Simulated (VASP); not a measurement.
# NaH (Pm-3m) in VASP: further runs

The runs below take NaH through single point, with PBEsol, r2SCAN, PBE.

Everything below comes from runs of VASP 6.6.1. Logs are shortened: lines on timing, memory, paths and dates and some standing lists are left out, and cuts for length are marked.

## 1. The cell of the first run

Symmetry: Pm-3m, No. 221, cubic system. The conventional cell has a = 2.932 Å, b = 2.932 Å, c = 2.932 Å, α = 90.00°, β = 90.00°, γ = 90.00°. Within 3.4 Å of Na (site symmetry m-3m) lie 8 H at 2.54 Å and 6 Na at 2.93 Å. Within 3.4 Å of H (site symmetry m-3m) lie 8 Na at 2.54 Å and 6 H at 2.93 Å.

## 2. Single point, PBEsol

INCAR

```
ALGO = Normal
EDIFF = 1E-6
ENCUT = 500
GGA = PS
GGA_COMPAT = F
ISIF = 2
ISMEAR = 0
LASPH = T
LCHARG = T
LELF = T
LREAL = F
LVHAR = T
LWAVE = F
NBANDS = 11
NELM = 120
PREC = Accurate
SIGMA = 0.01
```

KPOINTS

```
k-points
0
Gamma
  6 6 6
```

POSCAR

```
NaH
1.0
    2.9323912064      0.0000000000      0.0000000000
    0.0000000000      2.9323912064      0.0000000000
    0.0000000000      0.0000000000      2.9323912064
Na H
1 1
Direct
    0.0000000000      0.0000000000      0.0000000000
    0.5000000000      0.5000000000      0.5000000000
```

Potentials or basis: VASP PAW PBE potentials, release 64 (Na_pv, H).

Run with:

```console
> cat potpaw_PBE.64/Na_pv/POTCAR potpaw_PBE.64/H/POTCAR > POTCAR
> mpirun -np 1 vasp_std > vasp.out
```

OUTCAR:

```text
EDIFF = 1E-6
   ENCUT = 500
   GGA = PS
   ISIF = 2
   ISMEAR = 0
   LASPH = T
   LREAL = F
   NELM = 120
   PREC = Accurate

 ion  position               nearest neighbor table
   1  0.000  0.000  0.000-
   2  0.500  0.500  0.500-

  LATTYP: Found a simple cubic cell.
 ALAT       =     2.9323912064

  Lattice vectors:

 A1 = (   2.9323912064,   0.0000000000,   0.0000000000)
 A2 = (   0.0000000000,   2.9323912064,   0.0000000000)
 A3 = (   0.0000000000,   0.0000000000,   2.9323912064)

Analysis of symmetry for initial positions (statically):
=====================================================================
 Subroutine PRICEL returns:
 Original cell was already a primitive cell.

 Routine SETGRP: Setting up the symmetry group for a
 simple cubic supercell.

 Subroutine GETGRP returns: Found 48 space group operations
 (whereof 48 operations were pure point group operations)
 out of a pool of 48 trial point group operations.

The static configuration has the point symmetry O_h .

Analysis of symmetry for dynamics (positions and initial velocities):
=====================================================================
 Subroutine PRICEL returns:
 Original cell was already a primitive cell.

 Routine SETGRP: Setting up the symmetry group for a
 simple cubic supercell.

 Subroutine GETGRP returns: Found 48 space group operations
 (whereof 48 operations were pure point group operations)
 out of a pool of 48 trial point group operations.

The dynamic configuration has the point symmetry O_h .

 Subroutine INISYM returns: Found 48 space group operations
 (whereof 48 operations are pure point group operations),
 and found     1 'primitive' translations

----------------------------------------------------------------------------------------

                                     Primitive cell

  volume of cell :      25.2154

  direct lattice vectors                    reciprocal lattice vectors
     2.932391206  0.000000000  0.000000000     0.341018619  0.000000000  0.000000000
     0.000000000  2.932391206  0.000000000     0.000000000  0.341018619  0.000000000
     0.000000000  0.000000000  2.932391206     0.000000000  0.000000000  0.341018619

  length of vectors
     2.932391206  2.932391206  2.932391206     0.341018619  0.341018619  0.341018619

  position of ions in fractional coordinates (direct lattice)
     0.000000000  0.000000000  0.000000000
     0.500000000  0.500000000  0.500000000

  ion indices of the primitive-cell ions
[... 77 lines left out ...]
   ISYM   =      2    0-nonsym 1-usesym 2-fastsym
   POTIM  = 0.5000    time-step for ionic-motion
   TEBEG  =    0.0;   TEEND  =   0.0 temperature during run
   PSTRESS=    0.0 pullay stress
   NELECT =       8.0000    total number of electrons
   NUPDOWN=      -1.0000    fix difference up-down
   EMIN   =  10.00;   EMAX   =-10.00  energy-range for DOS
   EFERMI =   0.00;   METHOD = LEGACY
   ISMEAR =     0;   SIGMA  =   0.01  broadening in eV -4-tet -1-fermi 0-gaus
   EFERMI_NEDOS =   21; number of points for ismear=-14 and -15
   IALGO  =     38    algorithm
   IMIX   =      4    mixing-type and parameters
     AMIX     =   0.40;   BMIX     =  1.00
     AMIX_MAG =   1.60;   BMIX_MAG =  1.00
  volume/ion in A,a.u.               =      12.61        85.08
  Fermi-wavevector in a.u.,A,eV,Ry     =   1.116562  2.109997 16.962535  1.246711
  Thomas-Fermi vector in A             =   2.253177
   LORBIT       =      0    0 simple, 1 ext, 2 COOP (PROOUT), +10 PAW based schemes
   GGA     = PS    functional components
   LHFCALC =     F    Hartree Fock is set to
   AEXX    =    0.0000 exact exchange contribution
   IVDW    =     0    specifies the selected vdW correction
   LEPSILON=     F    determine dielectric tensor
   LRPA    =     F    only Hartree local field effects (RPA)
 non-spin polarized calculation
 Gauss-broadening in eV      SIGMA  =   0.01
  energy-cutoff  :      500.00
  volume of cell :       25.22
 maximum number of plane-waves:       656
 NGX is ok and might be reduce to    24
   NGX = 11   NGY = 11   NGZ = 11

 number of electron       8.0000014 magnetization

 Free energy of the ion-electron system (eV)
  ---------------------------------------------------
  ext. energy  EPLUGINS =         0.00000000
  ---------------------------------------------------
  free energy    TOTEN  =        -4.78628768 eV

  energy without entropy =       -4.78628768  energy(sigma->0) =       -4.78628768

 E-fermi :   1.7213     XC(G=0):  -8.3418

 val. band max:        1.5033130658   @ k =   0.5000   0.5000   0.5000
 cond. band min:       2.2976108508   @ k =   0.5000   0.0000   0.0000
 fundamental gap:      0.7942977850
 Fermi energy:         1.7212549981

 k-point     1 :       0.0000    0.0000    0.0000
  band No.  band energies     occupation
      1     -23.0068      2.00000
      2     -23.0068      2.00000
      3     -23.0068      2.00000
      4      -4.6859      2.00000
      5      10.3321      0.00000
      6      12.2884      0.00000
      7      12.2884      0.00000
      8      13.9518      0.00000
      9      13.9518      0.00000
     10      13.9518      0.00000
     11      27.3802      0.00000
[... 253 lines left out ...]
 k-point    20 :       0.5000    0.5000    0.5000
  band No.  band energies     occupation
      1     -23.1403      2.00000
      2     -23.1403      2.00000
      3     -23.1403      2.00000
      4       1.5033      2.00000
      5       8.1879      0.00000
      6       8.1879      0.00000
      7       8.1879      0.00000
      8      10.5112      0.00000
      9      10.5112      0.00000
     10      10.5112      0.00000
     11      17.8330      0.00000

------------------------ aborting loop because EDIFF is reached ----------------------------------------

  FORCE on cell =-STRESS in cart. coord.  units (eV):
  Direction    XX          YY          ZZ          XY          YZ          ZX
  --------------------------------------------------------------------------------------
  -------------------------------------------------------------------------------------
  Total        0.0152302      0.0152302      0.0152302     -0.0000000     -0.0000000     -0.0000000
  in kB        0.9677225      0.9677225      0.9677225     -0.0000000     -0.0000000     -0.0000000
  external PRESSURE =       0.9677225 kB  Pullay stress =       0.0000000 kB

 VOLUME and BASIS-vectors are now :
 -----------------------------------------------------------------------------
  energy-cutoff  :      500.00
  volume of cell :       25.22
      direct lattice vectors                 reciprocal lattice vectors
     2.932391206  0.000000000  0.000000000     0.341018619  0.000000000  0.000000000
     0.000000000  2.932391206  0.000000000     0.000000000  0.341018619  0.000000000
     0.000000000  0.000000000  2.932391206     0.000000000  0.000000000  0.341018619

 POSITION                                       TOTAL-FORCE (eV/Angst)
 -----------------------------------------------------------------------------------
      0.00000      0.00000      0.00000         0.000000      0.000000      0.000000
      1.46620      1.46620      1.46620         0.000000      0.000000      0.000000
 -----------------------------------------------------------------------------------
    total drift:                                0.000000      0.000000      0.000000

  FREE ENERGIE OF THE ION-ELECTRON SYSTEM (eV)
  ---------------------------------------------------
  free  energy   TOTEN  =        -4.7862876806 eV

  energy  without entropy=       -4.7862876806  energy(sigma->0) =       -4.78628768
```

OSZICAR:

```text
N       E                     dE             d eps       ncg     rms          rms(c)
DAV:   1     0.340769763320E+02    0.34077E+02   -0.44537E+03   440   0.724E+02
DAV:   2    -0.408482087058E+01   -0.38162E+02   -0.37568E+02   461   0.183E+02
DAV:   3    -0.519150876519E+01   -0.11067E+01   -0.11057E+01   511   0.308E+01
DAV:   4    -0.519802153196E+01   -0.65128E-02   -0.65120E-02   511   0.246E+00
DAV:   5    -0.519807422359E+01   -0.52692E-04   -0.52691E-04   488   0.210E-01    0.285E+00
DAV:   6    -0.488322768180E+01    0.31485E+00   -0.32112E-01   485   0.377E+00    0.135E+00
DAV:   7    -0.478530708290E+01    0.97921E-01   -0.32577E-01   479   0.269E+00    0.357E-01
DAV:   8    -0.478644762220E+01   -0.11405E-02   -0.74110E-03   509   0.114E+00    0.682E-02
DAV:   9    -0.478630085143E+01    0.14677E-03   -0.10434E-03   507   0.372E-01    0.242E-02
DAV:  10    -0.478628738275E+01    0.13469E-04   -0.63844E-05   493   0.482E-02    0.232E-03
DAV:  11    -0.478628768063E+01   -0.29788E-06   -0.10581E-06   435   0.678E-03
   1 F= -.47862877E+01 E0= -.47862877E+01  d E =0.000000E+00
```

Run time: 3.2 s. Hardware: 1 thread of Intel Xeon Platinum 8488C (Sapphire Rapids), shared host; peak memory 0.13 GiB.

Results:

```
Free energy            : -4.7863 eV
Pressure               : 0.1 GPa
Band gap on the k mesh : 0.79 eV (least direct gap 4.37 eV)
```

Levels at points of the mesh, in eV from the valence-band top:
| k point | band 1 | band 2 | band 3 | band 4 | band 5 | band 6 | band 7 | band 8 |
| --- | --- | --- | --- | --- | --- | --- | --- | --- |
| (0.00, 0.00, 0.00) | -24.51 | -24.51 | -24.51 | -6.19 | 8.83 | 10.79 | 10.79 | 12.45 |
| (0.50, 0.00, 0.00) | -24.70 | -24.49 | -24.49 | -3.58 | 0.79 | 10.97 | 14.10 | 14.49 |
| (0.50, 0.50, 0.00) | -24.67 | -24.67 | -24.48 | -1.84 | 4.06 | 4.06 | 6.72 | 14.74 |
| (0.50, 0.50, 0.50) | -24.64 | -24.64 | -24.64 | 0.00 | 6.68 | 6.68 | 6.68 | 9.01 |

Caveat: the PAW data sets were made with another functional, which shifts forces and pressure a little. A k mesh can miss the band edges.

## 3. Single point, r2SCAN

POSCAR is that of step 2.

INCAR.step1

```
SYSTEM = NaH
ALGO = Normal
EDIFF = 1E-5
ENCUT = 550
GGA = PE
GGA_COMPAT = .FALSE.
ISMEAR = 0
LASPH = .TRUE.
LCHARG = .FALSE.
LREAL = .FALSE.
LWAVE = .TRUE.
NBANDS = 11
NELM = 120
PREC = Accurate
SIGMA = 0.01
```

INCAR.step2

```
SYSTEM = NaH
ALGO = Normal
EDIFF = 1E-6
ENCUT = 550
GGA_COMPAT = .FALSE.
ISIF = 2
ISMEAR = 0
ISTART = 1
LASPH = .TRUE.
LCHARG = .FALSE.
LMIXTAU = .TRUE.
LREAL = .FALSE.
LWAVE = .FALSE.
METAGGA = R2SCAN
NBANDS = 11
NELM = 120
PREC = Accurate
SIGMA = 0.01
```

KPOINTS

```
k-points
0
G
  4 4 4
  0 0 0
```

Potentials or basis: VASP PAW PBE potentials, release 64 (Na_pv, H).

Run with:

```console
> cat potpaw_PBE.64/Na_pv/POTCAR potpaw_PBE.64/H/POTCAR > POTCAR
> cp INCAR.step1 INCAR
> mpirun -np 1 vasp_std > vasp.out
> cp INCAR.step2 INCAR
> mpirun -np 1 vasp_std > vasp.out
```

Run time: 9.3 s. Hardware: 1 thread of Intel Xeon Platinum 8488C (Sapphire Rapids), shared host; peak memory 0.13 GiB.

Results (log left out):

- Free energy: -7.2717 eV
- Pressure: -0.1 GPa
- Band gap on the k mesh: 1.58 eV (least direct gap 5.15 eV)

Levels at points of the mesh, in eV from the valence-band top:
```tsv
k point	band 1	band 2	band 3	band 4	band 5	band 6	band 7	band 8	band 9
(0.00, 0.00, 0.00)	-25.54	-25.54	-25.54	-6.08	9.87	11.65	11.65	13.43	13.43
(0.50, 0.00, 0.00)	-25.71	-25.52	-25.52	-3.57	1.58	12.13	14.88	15.22	15.22
(0.50, 0.50, 0.00)	-25.68	-25.68	-25.51	-1.87	4.83	4.83	7.83	15.85	19.60
(0.50, 0.50, 0.50)	-25.66	-25.66	-25.66	0.00	7.29	7.29	7.29	10.21	10.21
```

Caveat: the k points lie up to 0.54 Å⁻¹ apart; the PAW data sets were made with another functional, which shifts forces and pressure a little. A k mesh can miss the band edges.

## 4. Single point, PBE

INCAR

```
PREC = Accurate ; ENCUT = 500
EDIFF = 1E-6 ; ISMEAR = 0
SIGMA = 0.01 ; LREAL = False
LASPH = True ; NELM = 120
ALGO = Normal ; ISIF = 2
LWAVE = False ; LCHARG = False
GGA = PE ; NBANDS = 11
GGA_COMPAT = False
```

KPOINTS

```
regular mesh
0
Gamma
  10 10 10
```

POSCAR is that of step 3.

Potentials or basis: VASP PAW PBE potentials, release 64 (Na_pv, H).

Run with:

```console
> cat potpaw_PBE.64/Na_pv/POTCAR potpaw_PBE.64/H/POTCAR > POTCAR
> mpirun -np 1 vasp_std > vasp.out
```

OUTCAR:

```text
PREC = Accurate
   ENCUT = 500
   EDIFF = 1E-6
   ISMEAR = 0
   LREAL = False
   LASPH = True
   NELM = 120
   ISIF = 2
   GGA = PE

 ion  position               nearest neighbor table
   1  0.000  0.000  0.000-
   2  0.500  0.500  0.500-

  LATTYP: Found a simple cubic cell.
 ALAT       =     2.9323912064

  Lattice vectors:

 A1 = (   2.9323912064,   0.0000000000,   0.0000000000)
 A2 = (   0.0000000000,   2.9323912064,   0.0000000000)
 A3 = (   0.0000000000,   0.0000000000,   2.9323912064)

Analysis of symmetry for initial positions (statically):
=====================================================================
 Subroutine PRICEL returns:
 Original cell was already a primitive cell.

 Routine SETGRP: Setting up the symmetry group for a
 simple cubic supercell.

 Subroutine GETGRP returns: Found 48 space group operations
 (whereof 48 operations were pure point group operations)
 out of a pool of 48 trial point group operations.

The static configuration has the point symmetry O_h .

Analysis of symmetry for dynamics (positions and initial velocities):
[... 162 lines left out ...]
 val. band max:        1.4228628160   @ k =   0.5000   0.5000   0.5000
 cond. band min:       2.4549502318   @ k =   0.5000   0.0000   0.0000
 fundamental gap:      1.0320874158
 Fermi energy:         1.5092663719

 k-point     1 :       0.0000    0.0000    0.0000
  band No.  band energies     occupation
      1     -23.1386      2.00000
      2     -23.1386      2.00000
      3     -23.1386      2.00000
      4      -4.6062      2.00000
      5      10.2682      0.00000
      6      12.4793      0.00000
      7      12.4793      0.00000
      8      14.0838      0.00000
      9      14.0838      0.00000
     10      14.0838      0.00000
     11      27.4169      0.00000
[... 309 lines left out ...]
 k-point    24 :       0.3000    0.1000    0.1000
  band No.  band energies     occupation
      1     -23.2586      2.00000
      2     -23.1447      2.00000
      3     -23.1421      2.00000
      4      -2.9873      2.00000
      5       5.1711      0.00000
      6      10.4937      0.00000
      7      11.7843      0.00000
      8      16.8375      0.00000
      9      16.9757      0.00000
     10      19.7772      0.00000
     11      20.3000      0.00000

 [... further k-points ...]
[... 5 lines left out ...]
  --------------------------------------------------------------------------------------
  -------------------------------------------------------------------------------------
  Total        0.1116716      0.1116716      0.1116716     -0.0000000      0.0000000      0.0000000
  in kB        7.0955737      7.0955737      7.0955737     -0.0000000      0.0000000      0.0000000
  external PRESSURE =       7.0955737 kB  Pullay stress =       0.0000000 kB

 VOLUME and BASIS-vectors are now :
 -----------------------------------------------------------------------------
  energy-cutoff  :      500.00
  volume of cell :       25.22
      direct lattice vectors                 reciprocal lattice vectors
     2.932391206  0.000000000  0.000000000     0.341018619  0.000000000  0.000000000
     0.000000000  2.932391206  0.000000000     0.000000000  0.341018619  0.000000000
     0.000000000  0.000000000  2.932391206     0.000000000  0.000000000  0.341018619

 POSITION                                       TOTAL-FORCE (eV/Angst)
 -----------------------------------------------------------------------------------
      0.00000      0.00000      0.00000         0.000000      0.000000      0.000000
      1.46620      1.46620      1.46620         0.000000      0.000000      0.000000
 -----------------------------------------------------------------------------------
    total drift:                                0.000000      0.000000      0.000000

  FREE ENERGIE OF THE ION-ELECTRON SYSTEM (eV)
  ---------------------------------------------------
  free  energy   TOTEN  =        -4.7703036797 eV

  energy  without entropy=       -4.7703036797  energy(sigma->0) =       -4.77030368
```

OSZICAR:

```text
N       E                     dE             d eps       ncg     rms          rms(c)
DAV:   1     0.379237256036E+02    0.37924E+02   -0.45905E+03  1241   0.749E+02
DAV:   2    -0.398612417433E+01   -0.41910E+02   -0.41153E+02  1295   0.202E+02
DAV:   3    -0.522886894319E+01   -0.12427E+01   -0.12415E+01  1516   0.331E+01
DAV:   4    -0.523576280898E+01   -0.68939E-02   -0.68934E-02  1352   0.246E+00
DAV:   5    -0.523581819593E+01   -0.55387E-04   -0.55387E-04  1444   0.222E-01    0.312E+00
DAV:   6    -0.488069994181E+01    0.35512E+00   -0.34421E-01  1406   0.324E+00    0.148E+00
DAV:   7    -0.476800097571E+01    0.11270E+00   -0.38108E-01  1370   0.252E+00    0.377E-01
DAV:   8    -0.477058053458E+01   -0.25796E-02   -0.91992E-03  1334   0.109E+00    0.746E-02
DAV:   9    -0.477032489035E+01    0.25564E-03   -0.17382E-03  1405   0.425E-01    0.287E-02
DAV:  10    -0.477030285250E+01    0.22038E-04   -0.10469E-04  1367   0.573E-02    0.287E-03
DAV:  11    -0.477030367975E+01   -0.82725E-06   -0.13501E-06  1400   0.775E-03
   1 F= -.47703037E+01 E0= -.47703037E+01  d E =-.213229E-37
```

It took 5.7 s on 1 thread of Intel Xeon Platinum 8488C (Sapphire Rapids), shared host; peak memory 0.14 GiB.

What came out:

```yaml
Free_energy: -4.7703 eV
Pressure: 0.7 GPa
Band_gap_on_the_k_mesh: 1.03 eV (least direct gap 4.50 eV)
```

A k mesh can miss the band edges.

## 5. The runs side by side

| level | k mesh | cutoff (eV) | gap on the mesh (eV) | pressure (GPa) |
| --- | --- | --- | --- | --- |
| PBEsol | 6 × 6 × 6 | 500 | 0.79 | 0.1 |
| r2SCAN | 4 × 4 × 4 | 550 | 1.58 | -0.1 |
| PBE | 10 × 10 × 10 | 500 | 1.03 | 0.7 |

Alike in all rows: task single point; potentials or basis VASP PAW PBE potentials, release 64 (Na_pv, H); no spin polarisation; cell as given; smearing gaussian 0.01 eV.

Caveats: some runs use coarse meshes; the PAW data sets were made with another functional, which shifts forces and pressure a little (at least some runs).

Absolute energies hang on the potentials; compare differences alone.
